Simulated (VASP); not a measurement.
# S (P3_221) in VASP: single point with PBEsol

Aim: the single point of S with PBEsol.

All numbers are computed with VASP 6.6.1; they aren't measurements. Logs are shortened: lines on timing, memory, paths and dates and some standing lists are left out, and cuts for length are marked.

## Step 1: The cell of the first run

Symmetry: P3_221, No. 154, trigonal system. The conventional cell has a = 7.573 Å, b = 7.573 Å, c = 4.364 Å, α = 90.00°, β = 90.00°, γ = 120.00°. Within 2.7 Å of S (site symmetry 2) lie 2 S at 2.07 Å. Within 2.7 Å of S (site symmetry 1) lie 2 S at 2.06 Å.

## Step 2: Single point, PBEsol

INCAR

```
ALGO = Normal
EDIFF = 1E-6
ENCUT = 500
GGA = PS
GGA_COMPAT = False
ISIF = 2
ISMEAR = 0
LASPH = True
LCHARG = False
LREAL = False
LWAVE = False
NBANDS = 37
NELM = 120
PREC = Accurate
SIGMA = 0.02
```

KPOINTS

```
k-points
0
Gamma
  3 3 4
```

POSCAR

```
S
1.0
    7.5728538101      0.0000000000      0.0000000000
   -3.7864269051      6.5582837787      0.0000000000
    0.0000000000      0.0000000000      4.3643693918
S
9
Direct
    0.1125252279      0.1125252279      0.5000000000
    0.4490326723      0.6752147595      0.7639903317
    0.6752147595      0.4490326723      0.2360096683
    0.8874747721      0.0000000000      0.1666666667
    0.2261820872      0.5509673277      0.0973236650
    0.3247852405      0.7738179128      0.4306569983
    0.5509673277      0.2261820872      0.9026763350
    0.7738179128      0.3247852405      0.5693430017
    0.0000000000      0.8874747721      0.8333333333
```

Potentials or basis: VASP PAW PBE potentials, release 64 (S).

Started as:

```
> cat potpaw_PBE.64/S/POTCAR > POTCAR
> mpirun -np 1 vasp_std > vasp.out
```

OUTCAR:

```text
EDIFF = 1E-6
   ENCUT = 500
   GGA = PS
   ISIF = 2
   ISMEAR = 0
   LASPH = True
   LREAL = False
   NELM = 120
   PREC = Accurate

 ion  position               nearest neighbor table
   1  0.113  0.113  0.500-   4 2.07   9 2.07
   2  0.449  0.675  0.764-   5 2.06   6 2.06
   3  0.675  0.449  0.236-   7 2.06   8 2.06
   4  0.887  0.000  0.167-   1 2.07   9 2.07
   5  0.226  0.551  0.097-   2 2.06   6 2.06
   6  0.325  0.774  0.431-   5 2.06   2 2.06
   7  0.551  0.226  0.903-   8 2.06   3 2.06
   8  0.774  0.325  0.569-   7 2.06   3 2.06
   9  0.000  0.887  0.833-   1 2.07   4 2.07

  LATTYP: Found a hexagonal cell.
 ALAT       =     7.5728538101
 C/A-ratio  =     0.5763176606

  Lattice vectors:

 A1 = (   7.5728538101,   0.0000000000,   0.0000000000)
 A2 = (  -3.7864269051,   6.5582837787,   0.0000000000)
 A3 = (   0.0000000000,   0.0000000000,   4.3643693918)

Analysis of symmetry for initial positions (statically):
=====================================================================
 Subroutine PRICEL returns:
 Original cell was already a primitive cell.

 Routine SETGRP: Setting up the symmetry group for a
 hexagonal supercell.

 Subroutine GETGRP returns: Found  6 space group operations
 (whereof  2 operations were pure point group operations)
 out of a pool of 24 trial point group operations.

The static configuration has the point symmetry C_2 .
 The point group associated with its full space group is D_3 .

Analysis of symmetry for dynamics (positions and initial velocities):
=====================================================================
 Subroutine PRICEL returns:
 Original cell was already a primitive cell.

 Routine SETGRP: Setting up the symmetry group for a
 hexagonal supercell.

 Subroutine GETGRP returns: Found  6 space group operations
 (whereof  2 operations were pure point group operations)
 out of a pool of 24 trial point group operations.

The dynamic configuration has the point symmetry C_2 .
 The point group associated with its full space group is D_3 .

 Subroutine INISYM returns: Found  6 space group operations
 (whereof  2 operations are pure point group operations),
 and found     1 'primitive' translations

----------------------------------------------------------------------------------------

                                     Primitive cell

  volume of cell :     216.7561

  direct lattice vectors                    reciprocal lattice vectors
     7.572853810  0.000000000  0.000000000     0.132050615  0.076239458  0.000000000
    -3.786426905  6.558283779  0.000000000     0.000000000  0.152478916  0.000000000
     0.000000000  0.000000000  4.364369392     0.000000000  0.000000000  0.229128176

  length of vectors
     7.572853810  7.572853810  4.364369392     0.152478916  0.152478916  0.229128176

  position of ions in fractional coordinates (direct lattice)
     0.112525228  0.112525228  0.500000000
     0.449032672  0.675214760  0.763990332
     0.675214760  0.449032672  0.236009668
     0.887474772  0.000000000  0.166666667
     0.226182087  0.550967328  0.097323665
     0.324785240  0.773817913  0.430656998
     0.550967328  0.226182087  0.902676335
     0.773817913  0.324785240  0.569343002
     1.000000000  0.887474772  0.833333333

  ion indices of the primitive-cell ions
   primitive index   ion index
                 1           1
                 2           2
                 3           3
                 4           4
                 5           5
                 6           6
                 7           7
                 8           8
                 9           9

----------------------------------------------------------------------------------------

 KPOINTS: k-points

Automatic generation of k-mesh.
 Grid dimensions read from file:
 generate k-points for:    3    3    4

 Generating k-lattice:

  Cartesian coordinates                     Fractional coordinates (reciprocal lattice)
     0.044016872  0.025413153  0.000000000     0.333333333  0.000000000  0.000000000
     0.000000000  0.050826305  0.000000000     0.000000000  0.333333333  0.000000000
     0.000000000  0.000000000  0.057282044     0.000000000  0.000000000  0.250000000

  Length of vectors
     0.050826305  0.050826305  0.057282044

  Shift w.r.t. Gamma in fractional coordinates (k-lattice)
     0.000000000  0.000000000  0.000000000

 Subroutine IBZKPT returns following result:
 ===========================================

 Found     10 irreducible k-points:

 Following reciprocal coordinates:
            Coordinates               Weight
  0.000000  0.000000  0.000000      1.000000
  0.333333  0.000000  0.000000      6.000000
  0.333333  0.333333  0.000000      2.000000
  0.000000  0.000000  0.250000      2.000000
  0.333333  0.000000  0.250000      6.000000
  0.000000  0.333333  0.250000      6.000000
  0.333333  0.333333  0.250000      4.000000
  0.000000  0.000000  0.500000      1.000000
  0.333333  0.000000  0.500000      6.000000
  0.333333  0.333333  0.500000      2.000000
   k-points           NKPTS =     10   k-points in BZ     NKDIM =     10   number of bands    NBANDS=     37
   number of dos      NEDOS =    301   number of ions     NIONS =      9
   total plane-waves  NPLWV = 100352
   dimension x,y,z NGX =    56 NGY =   56 NGZ =   32
   dimension x,y,z NGXF=   112 NGYF=  112 NGZF=   64
   ions per type =               9
   NGX,Y,Z   is equivalent  to a cutoff of  12.29, 12.29, 12.19 a.u.
   NGXF,Y,Z  is equivalent  to a cutoff of  24.59, 24.59, 24.38 a.u.
 SYSTEM =  unknown system
   PREC   = accura    normal or accurate (medium, high low for compatibility)
   ISTART =      0    job   : 0-new  1-cont  2-samecut
   ICHARG =      2    charge: 1-file 2-atom 10-const
   ISPIN  =      1    spin polarized calculation?
   LNONCOLLINEAR =      F non collinear calculations
   LSORBIT =      F    spin-orbit coupling
   LASPH  =      T    aspherical Exc in radial PAW
   ENCUT  =  500.0 eV  36.75 Ry    6.06 a.u.  13.81 13.81  7.96*2*pi/ulx,y,z
   NELM   =    120;   NELMIN=  2; NELMDL= -5     # of ELM steps
   EDIFF  = 0.1E-05   stopping-criterion for ELM
   LREAL  =      F    real-space projection
   EDIFFG = 0.1E-04   stopping-criterion for IOM
   NSW    =      0    number of steps for IOM
   IBRION =     -1    ionic relax: 0-MD 1-quasi-New 2-CG
   NFREE  =      0    steps in history (QN), initial steepest desc. (CG)
   ISIF   =      2    stress and relaxation
   ISYM   =      2    0-nonsym 1-usesym 2-fastsym
   POTIM  = 0.5000    time-step for ionic-motion
   TEBEG  =    0.0;   TEEND  =   0.0 temperature during run
   PSTRESS=    0.0 pullay stress
   NELECT =      54.0000    total number of electrons
   NUPDOWN=      -1.0000    fix difference up-down
   EMIN   =  10.00;   EMAX   =-10.00  energy-range for DOS
   EFERMI =   0.00;   METHOD = LEGACY
   ISMEAR =     0;   SIGMA  =   0.02  broadening in eV -4-tet -1-fermi 0-gaus
   EFERMI_NEDOS =   21; number of points for ismear=-14 and -15
   IALGO  =     38    algorithm
   IMIX   =      4    mixing-type and parameters
     AMIX     =   0.40;   BMIX     =  1.00
     AMIX_MAG =   1.60;   BMIX_MAG =  1.00
  volume/ion in A,a.u.               =      24.08       162.53
  Fermi-wavevector in a.u.,A,eV,Ry     =   1.030107  1.946620 14.437419  1.061120
  Thomas-Fermi vector in A             =   2.164188
   LORBIT       =      0    0 simple, 1 ext, 2 COOP (PROOUT), +10 PAW based schemes
   GGA     = PS    functional components
   LHFCALC =     F    Hartree Fock is set to
   AEXX    =    0.0000 exact exchange contribution
   IVDW    =     0    specifies the selected vdW correction
   LEPSILON=     F    determine dielectric tensor
   LRPA    =     F    only Hartree local field effects (RPA)
 non-spin polarized calculation
 Gauss-broadening in eV      SIGMA  =   0.02
  energy-cutoff  :      500.00
  volume of cell :      216.76
 maximum number of plane-waves:      5528
 NGX is ok and might be reduce to    56

 number of electron      53.9999998 magnetization

 Free energy of the ion-electron system (eV)
  ---------------------------------------------------
  ext. energy  EPLUGINS =         0.00000000
  ---------------------------------------------------
  free energy    TOTEN  =       -39.26169216 eV

  energy without entropy =      -39.26169216  energy(sigma->0) =      -39.26169216

 E-fermi :   2.6268     XC(G=0):  -8.7917

 val. band max:        2.5175512508   @ k =   0.3333   0.3333   0.5000
 cond. band min:       4.4664156759   @ k =   0.3333   0.0000   0.5000
 fundamental gap:      1.9488644251
 Fermi energy:         2.6267907154

 k-point     1 :       0.0000    0.0000    0.0000
  band No.  band energies     occupation
      1     -13.9993      2.00000
      2     -13.7553      2.00000
      3     -13.6550      2.00000
      4      -8.9782      2.00000
      5      -8.9782      2.00000
      6      -8.8534      2.00000
[... 29 lines left out ...]
     36       7.0219      0.00000
     37       8.6526      0.00000

 k-point     2 :       0.3333    0.0000    0.0000
  band No.  band energies     occupation
      1     -13.9284      2.00000
      2     -13.7984      2.00000
      3     -13.6927      2.00000
      4      -9.0495      2.00000
      5      -8.9650      2.00000
      6      -8.7870      2.00000
[... 29 lines left out ...]
     36       7.0645      0.00000
     37       8.6404      0.00000

 k-point     3 :       0.3333    0.3333    0.0000
  band No.  band energies     occupation
      1     -13.8482      2.00000
      2     -13.8482      2.00000
      3     -13.7283      2.00000
      4      -8.9666      2.00000
      5      -8.9512      2.00000
      6      -8.9512      2.00000
[... 29 lines left out ...]
     36       7.2597      0.00000
     37       8.6911      0.00000

 k-point     4 :       0.0000    0.0000    0.2500
  band No.  band energies     occupation
      1     -13.6208      2.00000
      2     -13.3874      2.00000
      3     -13.2874      2.00000
      4     -10.8383      2.00000
      5     -10.7093      2.00000
      6     -10.6068      2.00000
[... 29 lines left out ...]
     36       6.9318      0.00000
     37       9.5696      0.00000

 k-point     5 :       0.3333    0.0000    0.2500
  band No.  band energies     occupation
      1     -13.5531      2.00000
      2     -13.4275      2.00000
      3     -13.3244      2.00000
      4     -10.7943      2.00000
      5     -10.7297      2.00000
      6     -10.6305      2.00000
[... 29 lines left out ...]
     36       6.9626      0.00000
     37       9.7189      0.00000

 k-point     6 :       0.0000    0.3333    0.2500
  band No.  band energies     occupation
      1     -13.5525      2.00000
      2     -13.4294      2.00000
      3     -13.3232      2.00000
      4     -10.7998      2.00000
      5     -10.7216      2.00000
      6     -10.6332      2.00000
[... 29 lines left out ...]
     36       6.9558      0.00000
     37       9.6346      0.00000

 k-point     7 :       0.3333    0.3333    0.2500
  band No.  band energies     occupation
      1     -13.4762      2.00000
      2     -13.4762      2.00000
      3     -13.3577      2.00000
      4     -10.7525      2.00000
      5     -10.7519      2.00000
      6     -10.6498      2.00000
[... 29 lines left out ...]
     36       6.7143      0.00000
     37       9.9145      0.00000

 k-point     8 :       0.0000    0.0000    0.5000
  band No.  band energies     occupation
      1     -12.5201      2.00000
      2     -12.5201      2.00000
      3     -12.3243      2.00000
      4     -12.3243      2.00000
      5     -12.2249      2.00000
      6     -12.2249      2.00000
[... 29 lines left out ...]
     36       6.3908      0.00000
     37       8.9567      0.00000

 k-point     9 :       0.3333    0.0000    0.5000
  band No.  band energies     occupation
      1     -12.4726      2.00000
      2     -12.4677      2.00000
      3     -12.3660      2.00000
      4     -12.3395      2.00000
      5     -12.2613      2.00000
      6     -12.2423      2.00000
[... 29 lines left out ...]
     36       6.4245      0.00000
     37       9.3387      0.00000

 k-point    10 :       0.3333    0.3333    0.5000
  band No.  band energies     occupation
      1     -12.4364      2.00000
      2     -12.4097      2.00000
      3     -12.4097      2.00000
      4     -12.3578      2.00000
      5     -12.2706      2.00000
      6     -12.2706      2.00000
[... 29 lines left out ...]
     36       6.1906      0.00000
     37       9.6033      0.00000

------------------------ aborting loop because EDIFF is reached ----------------------------------------

  FORCE on cell =-STRESS in cart. coord.  units (eV):
  Direction    XX          YY          ZZ          XY          YZ          ZX
  --------------------------------------------------------------------------------------
  -------------------------------------------------------------------------------------
  Total       -0.3199026     -0.3199026     -0.8947395      0.0000000     -0.0000000      0.0000000
  in kB       -2.3645970     -2.3645970     -6.6135696      0.0000000     -0.0000000      0.0000000
  external PRESSURE =      -3.7809212 kB  Pullay stress =       0.0000000 kB

 VOLUME and BASIS-vectors are now :
 -----------------------------------------------------------------------------
  energy-cutoff  :      500.00
  volume of cell :      216.76
      direct lattice vectors                 reciprocal lattice vectors
     7.572853810  0.000000000  0.000000000     0.132050615  0.076239458  0.000000000
    -3.786426905  6.558283779  0.000000000     0.000000000  0.152478916  0.000000000
     0.000000000  0.000000000  4.364369392     0.000000000  0.000000000  0.229128176

 POSITION                                       TOTAL-FORCE (eV/Angst)
 -----------------------------------------------------------------------------------
      0.42607      0.73797      2.18218        -0.033673     -0.058323     -0.000000
      0.84381      4.42825      3.33434        -0.074110     -0.004604     -0.000317
      3.41307      2.94488      1.03003         0.033068     -0.066483      0.000317
      6.72072      0.00000      0.72739         0.067346      0.000000     -0.000000
     -0.37335      3.61340      0.42476         0.033068      0.066483     -0.000317
     -0.47045      5.07492      1.87955         0.041042     -0.061879     -0.000317
      3.31597      1.48337      3.93961         0.041042      0.061879      0.000317
      4.63023      2.13003      2.48482        -0.074110      0.004604      0.000317
     -3.36036      5.82031      3.63697        -0.033673      0.058323     -0.000000
 -----------------------------------------------------------------------------------
    total drift:                               -0.000002     -0.000005     -0.000000

  FREE ENERGIE OF THE ION-ELECTRON SYSTEM (eV)
  ---------------------------------------------------
  free  energy   TOTEN  =       -39.2616921617 eV

  energy  without entropy=      -39.2616921617  energy(sigma->0) =      -39.26169216
```

It took 61 s on 1 thread of Intel Xeon 8481C, shared host; peak memory 0.31 GiB.

What came out:

```
Free energy            : -39.2617 eV
Pressure               : -0.4 GPa
Largest force          : 0.074 eV/Å
Band gap on the k mesh : 1.95 eV (least direct gap 2.12 eV)
```

Forces on the atoms (eV/Å):
```
S   -0.034 -0.058  0.000
S   -0.074 -0.005  0.000
S    0.033 -0.066  0.000
S    0.067  0.000  0.000
S    0.033  0.066  0.000
S    0.041 -0.062  0.000
S    0.041  0.062  0.000
S   -0.074  0.005  0.000
S   -0.034  0.058  0.000
```

Caveat: the PAW data sets were made with another functional, which shifts forces and pressure a little. A k mesh can miss the band edges.
